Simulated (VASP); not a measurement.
Set up this calculation in VASP 6.6.1, as the native input.

```
Task                   : single point
Functional             : r2SCAN
Potentials or basis    : VASP PAW PBE potentials, release 64 (Si, C)
Cutoff                 : 660 eV
k mesh                 : 8 × 8 × 8
Occupations            : gaussian, width 0.1 eV
Spin                   : no spin polarisation
Dipole correction      : no
Further INCAR settings : ALGO = Normal; EDIFF = 1e-06; NBANDS = 11
```

SiC:

```xyz
2
Lattice="0.0000 2.1790 2.1790 2.1790 0.0000 2.1790 2.1790 2.1790 0.0000" Properties=species:S:1:pos:R:3 pbc="T T T"
Si    0.0000    0.0000    0.0000
C     1.0895    1.0895    1.0895
```

One way to write it, as run:

POSCAR

```
SiC
1.0
    0.0000000000      2.1790000000      2.1790000000
    2.1790000000      0.0000000000      2.1790000000
    2.1790000000      2.1790000000      0.0000000000
Si C
1 1
Direct
    0.0000000000      0.0000000000      0.0000000000
    0.2500000000      0.2500000000      0.2500000000
```

INCAR.step1

```
ALGO = Normal ; EDIFF = 1E-5
ENCUT = 660 ; GGA = PE
GGA_COMPAT = F ; ISMEAR = 0
LASPH = T ; LCHARG = F
LREAL = F ; LWAVE = T
NBANDS = 11 ; NELM = 120
PREC = Accurate ; SIGMA = 0.1
```

INCAR.step2

```
ALGO = Normal ; EDIFF = 1E-6
ENCUT = 660 ; GGA_COMPAT = F
ISIF = 2 ; ISMEAR = 0
ISTART = 1 ; LASPH = T
LCHARG = F ; LMIXTAU = T
LREAL = F ; LWAVE = F
METAGGA = R2SCAN ; NBANDS = 11
NELM = 120 ; PREC = Accurate
SIGMA = 0.1
```

KPOINTS

```
k-points
0
Gamma
  8 8 8
```

Potentials or basis: VASP PAW PBE potentials, release 64 (Si, C).

Run with:

```bash
$ cat potpaw_PBE.64/Si/POTCAR potpaw_PBE.64/C/POTCAR > POTCAR
$ cp INCAR.step1 INCAR
$ mpirun -np 1 vasp_std > vasp.out
$ cp INCAR.step2 INCAR
$ mpirun -np 1 vasp_std > vasp.out
```

Results of the run:

```json
{
 "Pressure": "-0.6 GPa",
 "Band gap on the k mesh": "1.73 eV (least direct gap 5.06 eV)"
}
```

Caveat: the PAW data sets were made with another functional, which shifts forces and pressure a little.

Run time: 50 s on 1 thread of Intel Xeon 8481C (shared host), peak memory 0.16 GiB.
